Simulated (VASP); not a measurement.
Here is a VASP 6.6.1 calculation.

POSCAR

```
Ag
1.0
    2.9038645742      0.0000000000      0.0000000000
   -1.4519322871      2.5148204904      0.0000000000
    0.0000000000      0.0000000000      4.7472380998
Ag
2
Direct
    0.3333333333      0.6666666667      0.2500000000
    0.6666666667      0.3333333333      0.7500000000
```

The input INCAR.step1:

```
SYSTEM = Ag
  PREC = Accurate
  ENCUT = 520
  ISMEAR = 0
  SIGMA = 0.1
  LREAL = .FALSE.
  LASPH = .TRUE.
  NELM = 60
  NBANDS = 18
  GGA = PE
  ALGO = Normal
  EDIFF = 1E-4
  LWAVE = .TRUE.
  LCHARG = .FALSE.
```

INCAR.step2

```
SYSTEM = Ag
  PREC = Accurate
  ENCUT = 520
  EDIFF = 1E-6
  ISMEAR = 0
  SIGMA = 0.1
  LREAL = .FALSE.
  LASPH = .TRUE.
  NELM = 60
  ALGO = Normal
  ISIF = 2
  LWAVE = .FALSE.
  LCHARG = .TRUE.
  METAGGA = R2SCAN
  LMIXTAU = .TRUE.
  LELF = .TRUE.
  LVHAR = .TRUE.
  NBANDS = 18
  ISTART = 1
```

KPOINTS

```
Automatic mesh
0
G
  18 18 10
  0 0 0
```

Potentials or basis: VASP PAW PBE potentials, release 64 (Ag).

Run with:

```bash
$ cat potpaw_PBE.64/Ag/POTCAR > POTCAR
$ cp INCAR.step1 INCAR
$ mpirun -np 1 vasp_std > vasp.out
$ cp INCAR.step2 INCAR
$ mpirun -np 1 vasp_std > vasp.out
```

Q: What does it give for the band gap on the k mesh?

A: Zero (bands 11 and 12 overlap by 7.93 eV).

Q: Estimate the pressure.

A: 0.1 GPa.

Caveat: the PAW data sets were made with another functional, which shifts forces and pressure a little.

Run time: the r2SCAN single point behind this (2 atoms in its input) took 11 min of wall time on one MPI rank of virtual AMD Turin. The host was shared, so the time is rough.
